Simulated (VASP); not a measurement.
**CsPdCl3: single point with LDA**

The system is CsPdCl3.

```xyz
5
Lattice="4.9599 0.0000 0.0000 0.0000 4.9599 0.0000 0.0000 0.0000 4.9599" Properties=species:S:1:pos:R:3 pbc="T T T"
Cs    2.4799    2.4799    2.4799
Pd    0.0000    0.0000    0.0000
Cl    0.0000    0.0000    2.4799
Cl    2.4799    0.0000    0.0000
Cl    0.0000    2.4799    0.0000
```

```yaml
Program: VASP 6.6.1
Task: single point
Functional: LDA
Potentials_or_basis: VASP PAW LDA potentials, release 64 (Cs_sv, Pd, Cl)
Cutoff: 500 eV
k_mesh: 5 × 5 × 5
Occupations: methfessel-paxton, width 0.1 eV
Spin: no spin polarisation
Dipole_correction: no
Further_INCAR_settings: ALGO = Normal; EDIFF = 1e-06; NBANDS = 28
```

```json
{
  "Pressure": "-2.8 GPa",
  "Band gap on the k mesh": "zero (bands 20 and 21 overlap by 3.15 eV)"
}
```

Levels at points of the mesh, in eV from the Fermi level:
| k point | band 17 | band 18 | band 19 | band 20 | band 21 | band 22 | band 23 | band 24 |
| --- | --- | --- | --- | --- | --- | --- | --- | --- |
| (0.00, 0.00, 0.00) | -1.72 | -1.72 | -1.45 | -1.45 | -1.45 | 3.51 | 4.97 | 4.97 |

It took 22 s on 1 thread of Intel Xeon 8481C, on a shared host, peak memory 0.19 GiB.

Caveat: spin-orbit coupling is left out, which moves the levels of the heavy elements.
